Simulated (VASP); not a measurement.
Write the native input for VASP 6.6.1 that does the following.

- Task: single point
- Functional: PBE
- Potentials or basis: VASP PAW PBE potentials, release 64 (Mg, Sn_d, O)
- Cutoff: 600 eV
- k mesh: 6 × 6 × 2
- Occupations: gaussian, width 0.1 eV
- Spin: no spin polarisation
- Dipole correction: no
- Further INCAR settings: ALGO = Normal; EDIFF = 1e-06; NBANDS = 32

The structure of Mg3SnO4 lies in POSCAR:

```
Mg3SnO4
1.0
    3.4767679458      0.0000000000      0.0000000000
   -1.7383839729      3.0109693641      0.0000000000
    0.0000000000      0.0000000000     11.3013086447
Mg Sn O
3 1 4
Direct
    0.6666666667      0.3333333333      0.3194439215
    0.6666666667      0.3333333333      0.6948951354
    0.0000000000      0.0000000000      0.5081478997
    0.0000000000      0.0000000000      0.0543508515
    0.6666666667      0.3333333333      0.1327604294
    0.6666666667      0.3333333333      0.5099991317
    0.0000000000      0.0000000000      0.3198311901
    0.0000000000      0.0000000000      0.7023724406
```

The input as run:

INCAR

```
SYSTEM = Mg3SnO4
PREC = Accurate
ENCUT = 600
EDIFF = 1E-6
ISMEAR = 0
SIGMA = 0.1
LREAL = .False.
LASPH = .True.
NELM = 120
ALGO = Normal
ISIF = 2
LWAVE = .False.
LCHARG = .True.
GGA = PE
LELF = .True.
LVHAR = .True.
NBANDS = 32
GGA_COMPAT = .False.
```

KPOINTS

```
Automatic mesh
0
Gamma
  6 6 2
  0 0 0
```

Potentials or basis: VASP PAW PBE potentials, release 64 (Mg, Sn_d, O).

Run with:

```console
$ cat potpaw_PBE.64/Mg/POTCAR potpaw_PBE.64/Sn_d/POTCAR potpaw_PBE.64/O/POTCAR > POTCAR
$ mpirun -np 1 vasp_std > vasp.out
```

It gave:

| Quantity | Value |
| --- | --- |
| Pressure | -0.3 GPa |
| Largest force | 0.069 eV/Å |
| Band gap on the k mesh | 1.48 eV (least direct gap 1.58 eV) |

Caveat: spin-orbit coupling is left out, which moves the levels of the heavy elements.

It took 120 s on 1 thread of Intel(R) Xeon(R) Processor (Emerald Rapids) (shared host), peak memory 0.28 GiB.
